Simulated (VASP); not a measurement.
# TaTeWSe3 (an interface model) in VASP: single point with PBEsol+D3(BJ)

Aim: the single point of TaTeWSe3 (an interface model) with PBEsol+D3(BJ).

All numbers are computed with VASP 6.6.1; they aren't measurements. Logs are shortened: lines on timing, memory, paths and dates and some standing lists are left out, and cuts for length are marked.

## (1) The cell of the first run

The cell holds layers of an interface, 6 atoms: a = 3.368 Å, b = 3.368 Å, c = 25.020 Å, α = 90.00°, β = 90.00°, γ = 120.00°.

## (2) Single point, PBEsol+D3(BJ)

INCAR reads:

```
SYSTEM = TaTeWSe3
ALGO = Normal ; DIPOL = 0.5 0.5 0.499
EDIFF = 1E-6 ; ENCUT = 400
GGA = PS ; GGA_COMPAT = .False.
IDIPOL = 3 ; ISIF = 2
ISMEAR = 0 ; IVDW = 12
LASPH = .True. ; LCHARG = .False.
LDIPOL = .True. ; LREAL = .False.
LWAVE = .False. ; NBANDS = 34
NELM = 120 ; NELMDL = -8
PREC = Accurate ; SIGMA = 0.04
```

KPOINTS reads:

```
k-points
0
Gamma
  12 12 1
  0 0 0
```

POSCAR reads:

```
TaTeWSe3
1.0
    3.3683163417      0.0000000000      0.0000000000
   -1.6841581709      2.9170475199      0.0000000000
    0.0000000000      0.0000000000     25.0200000000
Se Ta Te W
3 1 1 1
Direct
    0.6666666667      0.3333333333      0.3045054636
    0.6666666667      0.3333333333      0.4386759557
    0.3333333333      0.6666666667      0.6945878745
    0.3333333333      0.6666666667      0.3718255316
    0.3333333333      0.6666666667      0.5549934613
    0.6666666667      0.3333333333      0.6298161897
```

Potentials or basis: VASP PAW PBE potentials, release 64 (Se, Ta_pv, Te, W_sv).

On the command line:

```sh
$ cat potpaw_PBE.64/Se/POTCAR potpaw_PBE.64/Ta_pv/POTCAR potpaw_PBE.64/Te/POTCAR potpaw_PBE.64/W_sv/POTCAR > POTCAR
$ mpirun -np 1 vasp_std > vasp.out
```

OUTCAR:

```text
SYSTEM = TaTeWSe3
   EDIFF = 1E-6
   ENCUT = 400
   GGA = PS
   ISIF = 2
   ISMEAR = 0
   IVDW = 12
   LASPH = .True.
   LREAL = .False.
   NELM = 120
   NELMDL = -8
   PREC = Accurate
 IVDW          = 12

 ion  position               nearest neighbor table
   1  0.667  0.333  0.305-   4 2.57   4 2.57   4 2.57
   2  0.667  0.333  0.439-   4 2.57   4 2.57   4 2.57
   3  0.333  0.667  0.695-   6 2.53   6 2.53   6 2.53
   4  0.333  0.667  0.372-   2 2.57   2 2.57   2 2.57   1 2.57   1 2.57   1 2.57
   5  0.333  0.667  0.555-   6 2.70   6 2.70   6 2.70
   6  0.667  0.333  0.630-   3 2.53   3 2.53   3 2.53   5 2.70   5 2.70   5 2.70

  LATTYP: Found a hexagonal cell.
 ALAT       =     3.3683163417
 C/A-ratio  =     7.4280434086

  Lattice vectors:

 A1 = (   3.3683163417,   0.0000000000,   0.0000000000)
 A2 = (  -1.6841581709,   2.9170475199,   0.0000000000)
 A3 = (   0.0000000000,   0.0000000000,  25.0200000000)

Analysis of symmetry for initial positions (statically):
=====================================================================
 Subroutine PRICEL returns:
 Original cell was already a primitive cell.

 Routine SETGRP: Setting up the symmetry group for a
 hexagonal supercell.

 Subroutine GETGRP returns: Found  6 space group operations
 (whereof  6 operations were pure point group operations)
 out of a pool of 24 trial point group operations.

The static configuration has the point symmetry C_3v.

Analysis of symmetry for dynamics (positions and initial velocities):
=====================================================================
 Subroutine PRICEL returns:
 Original cell was already a primitive cell.

 Routine SETGRP: Setting up the symmetry group for a
 hexagonal supercell.

 Subroutine GETGRP returns: Found  6 space group operations
 (whereof  6 operations were pure point group operations)
 out of a pool of 24 trial point group operations.

The dynamic configuration has the point symmetry C_3v.

 Subroutine INISYM returns: Found  6 space group operations
 (whereof  6 operations are pure point group operations),
 and found     1 'primitive' translations

----------------------------------------------------------------------------------------

                                     Primitive cell

  volume of cell :     245.8350

  direct lattice vectors                    reciprocal lattice vectors
     3.368316342  0.000000000  0.000000000     0.296884229  0.171406190  0.000000000
    -1.684158171  2.917047520  0.000000000     0.000000000  0.342812379  0.000000000
     0.000000000  0.000000000 25.020000000     0.000000000  0.000000000  0.039968026

  length of vectors
     3.368316342  3.368316342 25.020000000     0.342812379  0.342812379  0.039968026

  position of ions in fractional coordinates (direct lattice)
     0.666666667  0.333333333  0.304505464
     0.666666667  0.333333333  0.438675956
     0.333333333  0.666666667  0.694587875
     0.333333333  0.666666667  0.371825532
     0.333333333  0.666666667  0.554993461
     0.666666667  0.333333333  0.629816190

  ion indices of the primitive-cell ions
   primitive index   ion index
                 1           1
                 2           2
                 3           3
                 4           4
                 5           5
                 6           6

----------------------------------------------------------------------------------------

 KPOINTS: k-points

Automatic generation of k-mesh.
 Grid dimensions read from file:
 generate k-points for:   12   12    1

 Generating k-lattice:

  Cartesian coordinates                     Fractional coordinates (reciprocal lattice)
     0.024740352  0.014283849  0.000000000     0.083333333  0.000000000  0.000000000
     0.000000000  0.028567698  0.000000000     0.000000000  0.083333333  0.000000000
     0.000000000  0.000000000  0.039968026     0.000000000  0.000000000  1.000000000

  Length of vectors
     0.028567698  0.028567698  0.039968026

  Shift w.r.t. Gamma in fractional coordinates (k-lattice)
     0.000000000  0.000000000  0.000000000

 Subroutine IBZKPT returns following result:
 ===========================================

 Found     19 irreducible k-points:

 Following reciprocal coordinates:
            Coordinates               Weight
  0.000000  0.000000  0.000000      1.000000
  0.083333  0.000000  0.000000      6.000000
  0.166667  0.000000  0.000000      6.000000
  0.250000  0.000000  0.000000      6.000000
  0.333333  0.000000  0.000000      6.000000
  0.416667  0.000000  0.000000      6.000000
[... 11 lines left out ...]
  0.333333  0.250000  0.000000     12.000000
  0.333333  0.333333  0.000000      2.000000
   k-points           NKPTS =     19   k-points in BZ     NKDIM =     19   number of bands    NBANDS=     34
   number of dos      NEDOS =    301   number of ions     NIONS =      6
   total plane-waves  NPLWV =  96768
   dimension x,y,z NGX =    24 NGY =   24 NGZ =  168
   dimension x,y,z NGXF=    48 NGYF=   48 NGZF=  336
   ions per type =               3   1   1   1
   NGX,Y,Z   is equivalent  to a cutoff of  11.85, 11.85, 11.16 a.u.
   NGXF,Y,Z  is equivalent  to a cutoff of  23.69, 23.69, 22.33 a.u.
 SYSTEM =  TaTeWSe3
   PREC   = accura    normal or accurate (medium, high low for compatibility)
   ISTART =      0    job   : 0-new  1-cont  2-samecut
   ICHARG =      2    charge: 1-file 2-atom 10-const
   ISPIN  =      1    spin polarized calculation?
   LNONCOLLINEAR =      F non collinear calculations
   LSORBIT =      F    spin-orbit coupling
   LASPH  =      T    aspherical Exc in radial PAW
   ENCUT  =  400.0 eV  29.40 Ry    5.42 a.u.   5.49  5.49 40.80*2*pi/ulx,y,z
   NELM   =    120;   NELMIN=  2; NELMDL= -8     # of ELM steps
   EDIFF  = 0.1E-05   stopping-criterion for ELM
   LREAL  =      F    real-space projection
   EDIFFG = 0.1E-04   stopping-criterion for IOM
   NSW    =      0    number of steps for IOM
   IBRION =     -1    ionic relax: 0-MD 1-quasi-New 2-CG
   NFREE  =      0    steps in history (QN), initial steepest desc. (CG)
   ISIF   =      2    stress and relaxation
   ISYM   =      2    0-nonsym 1-usesym 2-fastsym
   POTIM  = 0.5000    time-step for ionic-motion
   TEBEG  =    0.0;   TEEND  =   0.0 temperature during run
   PSTRESS=    0.0 pullay stress
   NELECT =      49.0000    total number of electrons
   NUPDOWN=      -1.0000    fix difference up-down
   EMIN   =  10.00;   EMAX   =-10.00  energy-range for DOS
   EFERMI =   0.00;   METHOD = LEGACY
   ISMEAR =     0;   SIGMA  =   0.04  broadening in eV -4-tet -1-fermi 0-gaus
   EFERMI_NEDOS =   21; number of points for ismear=-14 and -15
   IALGO  =     38    algorithm
   IMIX   =      4    mixing-type and parameters
     AMIX     =   0.40;   BMIX     =  1.00
     AMIX_MAG =   1.60;   BMIX_MAG =  1.00
  volume/ion in A,a.u.               =      40.97       276.50
  Fermi-wavevector in a.u.,A,eV,Ry     =   0.956296  1.807137 12.442553  0.914502
  Thomas-Fermi vector in A             =   2.085211
   LORBIT       =      0    0 simple, 1 ext, 2 COOP (PROOUT), +10 PAW based schemes
   GGA     = PS    functional components
   LHFCALC =     F    Hartree Fock is set to
   AEXX    =    0.0000 exact exchange contribution
   IVDW    =    12    specifies the selected vdW correction
   LEPSILON=     F    determine dielectric tensor
   LRPA    =     F    only Hartree local field effects (RPA)
 non-spin polarized calculation
 Gauss-broadening in eV      SIGMA  =   0.04
  energy-cutoff  :      400.00
  volume of cell :      245.83
 maximum number of plane-waves:      4537
 NGX is ok and might be reduce to    24
   NGX = 11   NGY = 11   NGZ = 81

 dipolmoment           0.000000      0.000000      0.000419 electrons x Angstroem

 number of electron      49.0000007 magnetization

 dipolmoment           0.000000      0.000000     -0.004806 electrons x Angstroem

 Free energy of the ion-electron system (eV)
  ---------------------------------------------------
  ext. energy  EPLUGINS =         0.00000000
  ---------------------------------------------------
  free energy    TOTEN  =       -44.77057067 eV

  energy without entropy =      -44.76894182  energy(sigma->0) =      -44.76975625

 E-fermi :   0.4008     XC(G=0):  -6.0094

 val. band max:        0.3691117884   @ k =   0.2500   0.1667   0.0000
 cond. band min:       0.4170597405   @ k =   0.3333   0.3333   0.0000
 fundamental gap:      0.0479479521
 Fermi energy:         0.4007730839

 k-point     1 :       0.0000    0.0000    0.0000
  band No.  band energies     occupation
      1     -73.3244      2.00000
      2     -37.5781      2.00000
      3     -37.4700      2.00000
      4     -37.4700      2.00000
      5     -33.9596      2.00000
      6     -33.8436      2.00000
[... 26 lines left out ...]
     33       4.4187      0.00000
     34       5.0172      0.00000

 k-point     2 :       0.0833    0.0000    0.0000
  band No.  band energies     occupation
      1     -73.3239      2.00000
      2     -37.5757      2.00000
      3     -37.4823      2.00000
      4     -37.4729      2.00000
      5     -33.9559      2.00000
      6     -33.8622      2.00000
[... 26 lines left out ...]
     33       4.3487      0.00000
     34       5.4476      0.00000

 k-point     3 :       0.1667    0.0000    0.0000
  band No.  band energies     occupation
      1     -73.3226      2.00000
      2     -37.5691      2.00000
      3     -37.5158      2.00000
      4     -37.4808      2.00000
      5     -33.9456      2.00000
      6     -33.9124      2.00000
[... 26 lines left out ...]
     33       4.6025      0.00000
     34       5.9116      0.00000
[... 519 lines left out ...]
 k-point    18 :       0.3333    0.2500    0.0000
  band No.  band energies     occupation
      1     -73.3164      2.00000
      2     -37.6198      2.00000
      3     -37.5651      2.00000
      4     -37.5388      2.00000
      5     -34.0670      2.00000
      6     -33.9841      2.00000
[... 26 lines left out ...]
     33       5.5259      0.00000
     34       6.2059      0.00000

 k-point    19 :       0.3333    0.3333    0.0000
  band No.  band energies     occupation
      1     -73.3162      2.00000
      2     -37.6059      2.00000
      3     -37.5866      2.00000
      4     -37.5376      2.00000
      5     -34.0472      2.00000
      6     -34.0152      2.00000
[... 26 lines left out ...]
     33       5.6233      0.00000
     34       6.3607      0.00000

------------------------ aborting loop because EDIFF is reached ----------------------------------------

 vacuum level on the upper side and lower side of the slab       (xc-potential included)        -0.214        -0.119

 Edisp (eV)   -2.37708

 E8    (eV) :    -1.6546

  FORCE on cell =-STRESS in cart. coord.  units (eV):
  Direction    XX          YY          ZZ          XY          YZ          ZX
  --------------------------------------------------------------------------------------
  -------------------------------------------------------------------------------------
  Total      -0.40676    -0.40676     0.27284     0.00000    -0.00000     0.00000
  in kB      -2.65096    -2.65096     1.77816     0.00000    -0.00000     0.00000
  external pressure =       -1.17 kB  Pullay stress =        0.00 kB

 VOLUME and BASIS-vectors are now :
 -----------------------------------------------------------------------------
  energy-cutoff  :      400.00
  volume of cell :      245.83
      direct lattice vectors                 reciprocal lattice vectors
     3.368316342  0.000000000  0.000000000     0.296884229  0.171406190  0.000000000
    -1.684158171  2.917047520  0.000000000     0.000000000  0.342812379  0.000000000
     0.000000000  0.000000000 25.020000000     0.000000000  0.000000000  0.039968026

 POSITION                                       TOTAL-FORCE (eV/Angst)
 -----------------------------------------------------------------------------------
      1.68416      0.97235      7.61873         0.000000     -0.000000     -0.055566
      1.68416      0.97235     10.97567         0.000000     -0.000000      0.050387
     -0.00000      1.94470     17.37859        -0.000000     -0.000000      0.054790
     -0.00000      1.94470      9.30307         0.000000     -0.000000      0.004875
     -0.00000      1.94470     13.88594         0.000000      0.000000     -0.042034
      1.68416      0.97235     15.75800         0.000000      0.000000     -0.012452
 -----------------------------------------------------------------------------------
    total drift:                               -0.000000      0.000000     -0.000614

  FREE ENERGIE OF THE ION-ELECTRON SYSTEM (eV)
  ---------------------------------------------------
  free  energy   TOTEN  =       -47.1476512394 eV

  energy  without entropy=      -47.1460223940  energy(sigma->0) =      -47.14683682

 vacuum level on the upper side and lower side of the slab         5.684         5.783
```

Run time: 12 min. Hardware: 1 thread of Intel Xeon (Emerald Rapids), shared host; peak memory 0.39 GiB.

Results:

* Free energy: -47.1477 eV
* Largest force: 0.056 eV/Å
* Band gap on the k mesh: zero (an odd number of electrons rules out a gap without spin polarisation)
* Dispersion energy per atom: -0.396 eV

Forces in eV/Å, atoms in the order of the input:
```
Se   0.000  0.000 -0.056
Se   0.000  0.000  0.050
Se   0.000  0.000  0.055
Ta   0.000  0.000  0.005
Te   0.000  0.000 -0.042
W    0.000  0.000 -0.012
```

Levels at points of the mesh, in eV from the Fermi level:
```
           k point  band 21  band 22  band 23  band 24  band 25  band 26  band 27  band 28
(0.00, 0.00, 0.00)    -0.71    -0.65    -0.65    -0.14     0.91     3.12     3.12     3.40
(0.50, 0.00, 0.00)    -1.72    -0.85    -0.79    -0.42    -0.33     2.37     2.57     3.47
```

Caveat: the PAW data sets were made with another functional, which shifts forces and pressure a little; spin-orbit coupling is left out, which moves the levels of the heavy elements; an odd number of electrons without spin polarisation forces a metal; a magnetic or distorted state may lie lower.

The gap in the log of VASP goes by the Fermi energy; the results here count the filled bands.